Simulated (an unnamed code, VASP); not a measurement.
**Bi2Pd: VASP beside the unnamed code**

```
Bi Pd
1.0
    -1.71397    1.71397    6.61882
     1.71397   -1.71397    6.61882
     1.71397    1.71397   -6.61882
Bi Pd
2 1
Direct
  0.36300 0.36300 0.00000
  0.63700 0.63700 0.00000
  0.00000 0.00000 0.00000
```

Alike in both runs: task electric field gradients; functional PBEsol; k mesh 15 × 15 × 15; occupations fermi-dirac, width 0.08 eV; no spin polarisation.

|  | VASP | unnamed code |
| --- | --- | --- |
| version | VASP 6.6.1 | unnamed code |
| potentials or method | VASP PAW PBE potentials, release 64 (Bi_d, Pd), cutoff 520 eV | all-electron PAW with datasets made for the crystal, scalar-relativistic |

The unnamed code gave:

* pressure (GPa): -5.5
* traceless stress, the component that is largest in VASP (GPa): -0.06
* rms of the force components (eV/Å): 0.198
* size of Vzz on the site where it differs most (V/Å²): 10.5

**Question.** What did VASP give for the same quantities?

**Answer.** Pressure (GPa): -5.5; traceless stress, the component that is largest in VASP (GPa): -0.07; rms of the force components (eV/Å): 0.195; size of Vzz on the site where it differs most (V/Å²): 12.2.

VASP's potentials were made for PBE, not for PBEsol. Atom by atom the forces differ by 0.003 eV/Å (rms over components). The unnamed code ran all-electron here, and VASP with PAW potentials.

Neither program's run includes spin-orbit coupling.

Time and hardware:

- unnamed code: 23 s of wall time on 1 thread of an AMD EPYC 9R45 (Zen 5), started by `dft run input.yaml --threads 1 --pin off --max-ram 4096MiB --backend cpu --events-out ev --progress --plain --runs-dir out`.

Each run was timed once on a host shared with other jobs, which can slow it. A time includes anything else that the run computed. The unnamed code was a development build. These times show the scale of the cost.
